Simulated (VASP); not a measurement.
# TePdO in VASP: a series of runs

The runs below take TePdO through single point, with LDA, PBEsol, PBE.

Everything below comes from runs of VASP 6.6.1. Logs are shortened: lines on timing, memory, paths and dates and some standing lists are left out, and cuts for length are marked.

**1. The cell of the first run**

The cell holds a slab with vacuum, 3 atoms: a = 3.453 Å, b = 3.453 Å, c = 29.603 Å, α = 90.00°, β = 90.00°, γ = 120.00°.

**2. Single point, LDA**

The input, INCAR:

```
ALGO = Normal ; DIPOL = 0.5 0.5 0.304
EDIFF = 1E-7 ; ENCUT = 520
IDIPOL = 3 ; ISIF = 2
ISMEAR = -1 ; LASPH = True
LCHARG = False ; LDIPOL = True
LREAL = False ; LWAVE = False
NBANDS = 18 ; NELM = 100
PREC = Accurate ; SIGMA = 0.02
```

The input, KPOINTS:

```
k-points
0
Gamma
  12 12 1
```

The input, POSCAR:

```
TePdO
1.0
    3.4532420960      0.0000000000      0.0000000000
   -1.7266210480      2.9905953805      0.0000000000
    0.0000000000      0.0000000000     29.6027251312
Pd O Te
1 1 1
Direct
    0.0000000000      0.0000000000      0.3121109808
    0.3333333333      0.6666666667      0.3403959492
    0.6666666667      0.3333333333      0.2595712614
```

Potentials or basis: VASP PAW LDA potentials, release 64 (Pd, O, Te).

Launch:

```bash
$ cat potpaw_LDA.64/Pd/POTCAR potpaw_LDA.64/O/POTCAR potpaw_LDA.64/Te/POTCAR > POTCAR
$ mpirun -np 1 vasp_std > vasp.out
```

OUTCAR:

```text
EDIFF = 1E-7
   ENCUT = 520
   ISIF = 2
   ISMEAR = -1
   LASPH = True
   LREAL = False
   NELM = 100
   PREC = Accurate

 ion  position               nearest neighbor table
   1  0.000  0.000  0.312-   2 2.16   2 2.16   2 2.16   3 2.53   3 2.53   3 2.53
   2  0.333  0.667  0.340-   1 2.16   1 2.16   1 2.16
   3  0.667  0.333  0.260-   1 2.53   1 2.53   1 2.53

  LATTYP: Found a hexagonal cell.
 ALAT       =     3.4532420960
 C/A-ratio  =     8.5724441867

  Lattice vectors:

 A1 = (   3.4532420960,   0.0000000000,   0.0000000000)
 A2 = (  -1.7266210480,   2.9905953805,   0.0000000000)
 A3 = (   0.0000000000,   0.0000000000,  29.6027251312)

Analysis of symmetry for initial positions (statically):
=====================================================================
 Subroutine PRICEL returns:
 Original cell was already a primitive cell.

 Routine SETGRP: Setting up the symmetry group for a
 hexagonal supercell.

 Subroutine GETGRP returns: Found  6 space group operations
 (whereof  6 operations were pure point group operations)
 out of a pool of 24 trial point group operations.

The static configuration has the point symmetry C_3v.

Analysis of symmetry for dynamics (positions and initial velocities):
=====================================================================
 Subroutine PRICEL returns:
 Original cell was already a primitive cell.

 Routine SETGRP: Setting up the symmetry group for a
 hexagonal supercell.

 Subroutine GETGRP returns: Found  6 space group operations
 (whereof  6 operations were pure point group operations)
 out of a pool of 24 trial point group operations.

The dynamic configuration has the point symmetry C_3v.

 Subroutine INISYM returns: Found  6 space group operations
 (whereof  6 operations are pure point group operations),
 and found     1 'primitive' translations

----------------------------------------------------------------------------------------

                                     Primitive cell

  volume of cell :     305.7147

  direct lattice vectors                    reciprocal lattice vectors
     3.453242096  0.000000000  0.000000000     0.289582940  0.167190789  0.000000000
    -1.726621048  2.990595380  0.000000000     0.000000000  0.334381577  0.000000000
     0.000000000  0.000000000 29.602725131     0.000000000  0.000000000  0.033780674

  length of vectors
     3.453242096  3.453242096 29.602725131     0.334381577  0.334381577  0.033780674
[... 81 lines left out ...]
   IBRION =     -1    ionic relax: 0-MD 1-quasi-New 2-CG
   NFREE  =      0    steps in history (QN), initial steepest desc. (CG)
   ISIF   =      2    stress and relaxation
   ISYM   =      2    0-nonsym 1-usesym 2-fastsym
   POTIM  = 0.5000    time-step for ionic-motion
   TEBEG  =    0.0;   TEEND  =   0.0 temperature during run
   PSTRESS=    0.0 pullay stress
   NELECT =      22.0000    total number of electrons
   NUPDOWN=      -1.0000    fix difference up-down
   EMIN   =  10.00;   EMAX   =-10.00  energy-range for DOS
   EFERMI =   0.00;   METHOD = LEGACY
   ISMEAR =    -1;   SIGMA  =   0.02  broadening in eV -4-tet -1-fermi 0-gaus
   EFERMI_NEDOS =   21; number of points for ismear=-14 and -15
   IALGO  =     38    algorithm
   IMIX   =      4    mixing-type and parameters
     AMIX     =   0.40;   BMIX     =  1.00
     AMIX_MAG =   1.60;   BMIX_MAG =  1.00
  volume/ion in A,a.u.               =     101.90       687.69
  Fermi-wavevector in a.u.,A,eV,Ry     =   0.680942  1.286794  6.308781  0.463682
  Thomas-Fermi vector in A             =   1.759580
   LORBIT       =      0    0 simple, 1 ext, 2 COOP (PROOUT), +10 PAW based schemes
   GGA     = CA    functional components
   LHFCALC =     F    Hartree Fock is set to
   AEXX    =    0.0000 exact exchange contribution
   IVDW    =     0    specifies the selected vdW correction
   LEPSILON=     F    determine dielectric tensor
   LRPA    =     F    only Hartree local field effects (RPA)
 non-spin polarized calculation
  energy-cutoff  :      520.00
  volume of cell :      305.71
 maximum number of plane-waves:      8297
 NGX is ok and might be reduce to    28
   NGX = 13   NGY = 13   NGZ =111

 number of electron      22.0000003 magnetization

 dipolmoment           0.000000      0.000000      0.176263 electrons x Angstroem

 Free energy of the ion-electron system (eV)
  ---------------------------------------------------
  ext. energy  EPLUGINS =         0.00000000
  ---------------------------------------------------
  free energy    TOTEN  =       -15.81440471 eV

  energy without entropy =      -15.80846196  energy(sigma->0) =      -15.81143333

 E-fermi :  -3.8912     XC(G=0):  -2.2956

 val. band max:       -3.9197920797   @ k =   0.1667   0.0000   0.0000
 cond. band min:      -3.8875616144   @ k =   0.1667   0.0833   0.0000
 fundamental gap:      0.0322304653
 Fermi energy:        -3.8911977640

 k-point     1 :       0.0000    0.0000    0.0000
  band No.  band energies     occupation
      1     -20.7067      2.00000
      2     -16.9337      2.00000
      3      -9.2344      2.00000
      4      -9.2344      2.00000
      5      -9.0603      2.00000
      6      -6.9568      2.00000
[... 376 lines left out ...]
      5      -8.3768      2.00000
      6      -7.6826      2.00000
[... 10 lines left out ...]
     17       5.5006      0.00000
     18       6.0505      0.00000

------------------------ aborting loop because EDIFF is reached ----------------------------------------

 vacuum level on the upper side and lower side of the slab       (xc-potential included)         1.504        -1.526

  FORCE on cell =-STRESS in cart. coord.  units (eV):
  Direction    XX          YY          ZZ          XY          YZ          ZX
  --------------------------------------------------------------------------------------
  -------------------------------------------------------------------------------------
  Total        0.0941707      0.0941707      0.0074950      0.0000000      0.0000000      0.0000000
  in kB        0.4935261      0.4935261      0.0392797      0.0000000      0.0000000      0.0000000
  external PRESSURE =       0.3421106 kB  Pullay stress =       0.0000000 kB

 VOLUME and BASIS-vectors are now :
 -----------------------------------------------------------------------------
  energy-cutoff  :      520.00
  volume of cell :      305.71
      direct lattice vectors                 reciprocal lattice vectors
     3.453242096  0.000000000  0.000000000     0.289582940  0.167190789  0.000000000
    -1.726621048  2.990595380  0.000000000     0.000000000  0.334381577  0.000000000
     0.000000000  0.000000000 29.602725131     0.000000000  0.000000000  0.033780674

 POSITION                                       TOTAL-FORCE (eV/Angst)
 -----------------------------------------------------------------------------------
      0.00000      0.00000      9.23934        -0.000000     -0.000000      0.010828
     -0.00000      1.99373     10.07665         0.000000      0.000000      0.004913
      1.72662      0.99687      7.68402        -0.000000     -0.000000     -0.015741
 -----------------------------------------------------------------------------------
    total drift:                                0.000000     -0.000000     -0.000609

  FREE ENERGIE OF THE ION-ELECTRON SYSTEM (eV)
  ---------------------------------------------------
  free  energy   TOTEN  =       -15.8144047094 eV

  energy  without entropy=      -15.8084619600  energy(sigma->0) =      -15.81143333

 vacuum level on the upper side and lower side of the slab         3.723         0.648
```

Run time: 6.2 min. Hardware: 1 thread of Oxide Virtual Turin-like, shared host; peak memory 0.37 GiB.

What came out:

| Quantity | Value |
| --- | --- |
| Free energy | -15.8144 eV |
| Largest force | 0.016 eV/Å |
| Band gap on the k mesh | zero (bands 11 and 12 overlap by 0.33 eV) |

Forces on the atoms (eV/Å):
```
Pd   0.000  0.000  0.011
O    0.000  0.000  0.005
Te   0.000  0.000 -0.016
```

Levels at points of the mesh, in eV from the Fermi level:
```csv
k point,band 8,band 9,band 10,band 11,band 12,band 13,band 14,band 15
"(0.00, 0.00, 0.00)",-2.58,-0.36,-0.04,-0.04,3.13,3.13,3.63,4.75
"(0.50, 0.00, 0.00)",-2.82,-2.04,-1.62,-0.80,1.40,2.12,4.56,5.82
```

Caveat: spin-orbit coupling is left out, which moves the levels of the heavy elements.

**3. Single point, PBEsol**

This run uses another cell than the first one.

The input, INCAR:

```
ALGO = Normal
DIPOL = 0.5 0.5 0.304
EDIFF = 1E-6
ENCUT = 520
GGA = PS
IDIPOL = 3
ISIF = 2
ISMEAR = -1
LASPH = True
LCHARG = True
LDIPOL = True
LELF = True
LREAL = False
LVACPOTAV = True
LVHAR = True
LWAVE = False
NBANDS = 18
NELM = 100
PREC = Accurate
SIGMA = 0.02
```

KPOINTS is that of step 2.

The input, POSCAR:

```
TePdO
1.0
    3.4804966141      0.0000000000      0.0000000000
   -1.7402483071      3.0141984855      0.0000000000
    0.0000000000      0.0000000000     29.6027251312
Pd O Te
1 1 1
Direct
    0.0000000000      0.0000000000      0.3119823121
    0.3333333333      0.6666666667      0.3410163473
    0.6666666667      0.3333333333      0.2590795320
```

Potentials or basis: VASP PAW PBE potentials, release 64 (Pd, O, Te).

Launch:

```bash
$ cat potpaw_PBE.64/Pd/POTCAR potpaw_PBE.64/O/POTCAR potpaw_PBE.64/Te/POTCAR > POTCAR
$ mpirun -np 1 vasp_std > vasp.out
```

Wall time 5.8 min (1 thread of Oxide Virtual Turin-like, shared host); peak memory 0.47 GiB.

The run converged. Its results:

- Free energy: -14.6529 eV
- Largest force: 0.009 eV/Å
- Band gap on the k mesh: zero (bands 11 and 12 overlap by 0.28 eV)

Forces on the atoms (eV/Å):
```
Pd   0.000  0.000  0.005
O    0.000  0.000 -0.009
Te   0.000  0.000  0.004
```

Levels at points of the mesh, in eV from the Fermi level:
```tsv
k point	band 7	band 8	band 9	band 10	band 11	band 12	band 13	band 14	band 15	band 16
(0.00, 0.00, 0.00)	-2.97	-2.50	-0.34	-0.05	-0.05	3.04	3.04	3.66	4.60	5.17
(0.50, 0.00, 0.00)	-2.97	-2.71	-1.98	-1.56	-0.80	1.36	2.06	4.58	5.80	7.63
```

Caveat: the PAW data sets were made with another functional, which shifts forces and pressure a little; spin-orbit coupling is left out, which moves the levels of the heavy elements.

**4. Single point, PBE**

This run uses another cell than the first one.

The input, INCAR:

```
SYSTEM = TePdO
PREC = Accurate ; ENCUT = 520
EDIFF = 1E-7 ; ISMEAR = -1
SIGMA = 0.02 ; LREAL = .False.
LASPH = .True. ; NELM = 100
ALGO = Normal ; ISIF = 2
LWAVE = .False. ; LCHARG = .False.
LDIPOL = .True. ; IDIPOL = 3
DIPOL = 0.5 0.5 0.304 ; GGA = PE
NBANDS = 18
```

The input, KPOINTS:

```
Automatic mesh
0
Gamma
  12 12 1
  0 0 0
```

The input, POSCAR:

```
TePdO
1.0
    3.5829981333      0.0000000000      0.0000000000
   -1.7914990667      3.1029674052      0.0000000000
    0.0000000000      0.0000000000     29.6027251312
Pd O Te
1 1 1
Direct
    0.0000000000      0.0000000000      0.3109476040
    0.3333333333      0.6666666667      0.3393902840
    0.6666666667      0.3333333333      0.2617403034
```

Launch:

```bash
$ cat potpaw_PBE.64/Pd/POTCAR potpaw_PBE.64/O/POTCAR potpaw_PBE.64/Te/POTCAR > POTCAR
$ mpirun -np 1 vasp_std > vasp.out
```

Wall time 5.6 min (1 thread of Oxide Virtual Turin-like, shared host); peak memory 0.47 GiB.

Results (log left out):

```
Free energy            : -13.2965 eV
Largest force          : 0.312 eV/Å
Band gap on the k mesh : zero (bands 11 and 12 overlap by 0.12 eV)
```

Forces on the atoms (eV/Å):
```
Pd   0.000  0.000  0.162
O    0.000  0.000  0.150
Te   0.000  0.000 -0.312
```

Levels at points of the mesh, in eV from the Fermi level:
| k point | band 9 | band 10 | band 11 | band 12 | band 13 | band 14 |
| --- | --- | --- | --- | --- | --- | --- |
| (0.00, 0.00, 0.00) | -0.37 | -0.22 | -0.22 | 2.76 | 2.76 | 3.62 |
| (0.50, 0.00, 0.00) | -2.06 | -1.72 | -0.71 | 1.30 | 2.01 | 4.67 |

Caveat: spin-orbit coupling is left out, which moves the levels of the heavy elements.

**5. Single point, LDA**

This run uses another cell than the first one.

The input, INCAR:

```
ALGO     = Normal         # electronic algorithm
DIPOL    = 0.5 0.5 0.304
EDIFF    = 1E-6           # SCF threshold, eV
ENCUT    = 520            # plane-wave cutoff, eV
GGA      = CA             # functional
IDIPOL   = 3            
ISIF     = 2              # what is computed and relaxed
ISMEAR   = -1             # smearing method
LASPH    = T              # aspherical terms in the spheres
LCHARG   = T              # write CHGCAR
LDIPOL   = T            
LELF     = T              # ELF
LREAL    = F              # projectors in reciprocal space
LVACPOTAV= T            
LVHAR    = T            
LWAVE    = F              # write WAVECAR
NBANDS   = 18             # bands
NELM     = 60             # most SCF steps
PREC     = Accurate       # precision mode
SIGMA    = 0.02           # smearing width, eV
```

The input, KPOINTS:

```
k-points
0
Gamma
  12 12 1
```

POSCAR is that of step 4.

Potentials or basis: VASP PAW LDA potentials, release 64 (Pd, O, Te).

Launch:

```bash
$ cat potpaw_LDA.64/Pd/POTCAR potpaw_LDA.64/O/POTCAR potpaw_LDA.64/Te/POTCAR > POTCAR
$ mpirun -np 1 vasp_std > vasp.out
```

OUTCAR:

```text
EDIFF = 1E-6
   ENCUT = 520
   GGA = CA
   ISIF = 2
   ISMEAR = -1
   LASPH = T
   LREAL = F
   NELM = 60
   PREC = Accurate

 ion  position               nearest neighbor table
   1  0.000  0.000  0.311-   2 2.23   2 2.23   2 2.23   3 2.53   3 2.53   3 2.53
   2  0.333  0.667  0.339-   1 2.23   1 2.23   1 2.23
   3  0.667  0.333  0.262-   1 2.53   1 2.53   1 2.53

  LATTYP: Found a hexagonal cell.
 ALAT       =     3.5829981333
 C/A-ratio  =     8.2619984800

  Lattice vectors:

[... 583 lines left out ...]

  FORCE on cell =-STRESS in cart. coord.  units (eV):
  Direction    XX          YY          ZZ          XY          YZ          ZX
  --------------------------------------------------------------------------------------
  -------------------------------------------------------------------------------------
  Total       -1.9610656     -1.9610656     -1.1481808      0.0000000      0.0000000      0.0000000
  in kB       -9.5465668     -9.5465668     -5.5894025      0.0000000      0.0000000      0.0000000
  external PRESSURE =      -8.2275121 kB  Pullay stress =       0.0000000 kB

 VOLUME and BASIS-vectors are now :
 -----------------------------------------------------------------------------
  energy-cutoff  :      520.00
  volume of cell :      329.12
      direct lattice vectors                 reciprocal lattice vectors
     3.582998133  0.000000000  0.000000000     0.279095875  0.161136079  0.000000000
    -1.791499067  3.102967405  0.000000000     0.000000000  0.322272157  0.000000000
     0.000000000  0.000000000 29.602725131     0.000000000  0.000000000  0.033780674

 POSITION                                       TOTAL-FORCE (eV/Angst)
 -----------------------------------------------------------------------------------
      0.00000      0.00000      9.20490         0.000000     -0.000000     -0.060209
     -0.00000      2.06864     10.04688         0.000000      0.000000     -0.452454
      1.79150      1.03432      7.74823        -0.000000     -0.000000      0.512663
 -----------------------------------------------------------------------------------
    total drift:                               -0.000001      0.000000      0.000044

  FREE ENERGIE OF THE ION-ELECTRON SYSTEM (eV)
  ---------------------------------------------------
  free  energy   TOTEN  =       -15.7663753125 eV

  energy  without entropy=      -15.7627118035  energy(sigma->0) =      -15.76454356

 vacuum level on the upper side and lower side of the slab         3.607         0.500
```

OSZICAR:

```text
N       E                     dE             d eps       ncg     rms          rms(c)
DAV:   1     0.177136617356E+03    0.17714E+03   -0.70146E+03   692   0.856E+02
DAV:   2     0.648622641845E+01   -0.17065E+03   -0.15966E+03   980   0.176E+02
DAV:   3    -0.184599040691E+02   -0.24946E+02   -0.24279E+02   820   0.799E+01
[... 17 lines left out ...]
DAV:  21    -0.157663659140E+02   -0.12043E-04   -0.84220E-07   632   0.350E-03    0.199E-03
DAV:  22    -0.157663706039E+02   -0.46899E-05   -0.45474E-07   632   0.311E-03    0.768E-04
DAV:  23    -0.157663732553E+02   -0.26514E-05   -0.52212E-08   638   0.113E-03    0.248E-04
DAV:  24    -0.157663743614E+02   -0.11061E-05   -0.16059E-08   644   0.631E-04    0.319E-04
DAV:  25    -0.157663753125E+02   -0.95111E-06   -0.16540E-08   604   0.597E-04
   1 F= -.15766375E+02 E0= -.15764544E+02  d E =-.366351E-02
```

Run time: 5.1 min. Hardware: 1 thread of Oxide Virtual Turin-like, shared host; peak memory 0.38 GiB.

What came out:

| Quantity | Value |
| --- | --- |
| Free energy | -15.7664 eV |
| Largest force | 0.513 eV/Å |
| Band gap on the k mesh | zero (bands 11 and 12 overlap by 0.14 eV) |

Forces in eV/Å, atoms in the order of the input:
```
Pd   0.000  0.000 -0.060
O    0.000  0.000 -0.452
Te   0.000  0.000  0.513
```

Caveat: spin-orbit coupling is left out, which moves the levels of the heavy elements.

**6. Overview**

| level | potentials or basis | cell | gap on the mesh (eV) | largest force (eV/Å) |
| --- | --- | --- | --- | --- |
| LDA | VASP PAW LDA potentials, release 64 (Pd, O, Te) | a = 3.453, b = 3.453, c = 29.603 Å, angles 90.0, 90.0, 120.0°, 3 atoms, atomic positions A | none | 0.02 |
| PBEsol | VASP PAW PBE potentials, release 64 (Pd, O, Te) | a = 3.480, b = 3.480, c = 29.603 Å, angles 90.0, 90.0, 120.0°, 3 atoms, atomic positions B | none | 0.01 |
| PBE | VASP PAW PBE potentials, release 64 (Pd, O, Te) | a = 3.583, b = 3.583, c = 29.603 Å, angles 90.0, 90.0, 120.0°, 3 atoms, atomic positions C | none | 0.31 |
| LDA | VASP PAW LDA potentials, release 64 (Pd, O, Te) | a = 3.583, b = 3.583, c = 29.603 Å, angles 90.0, 90.0, 120.0°, 3 atoms, atomic positions C | none | 0.51 |

Alike in all rows: task single point; no spin polarisation; k mesh 12 × 12 × 1; cutoff (eV) 520; smearing fermi-dirac 0.02 eV.

Caveats: spin-orbit coupling is left out, which moves the levels of the heavy elements; the PAW data sets were made with another functional, which shifts forces and pressure a little (at least some runs).

Total energies depend on the potentials used, so only differences within one code and one set of settings carry meaning.

The gap in the log of VASP goes by the Fermi energy; the results here count the filled bands.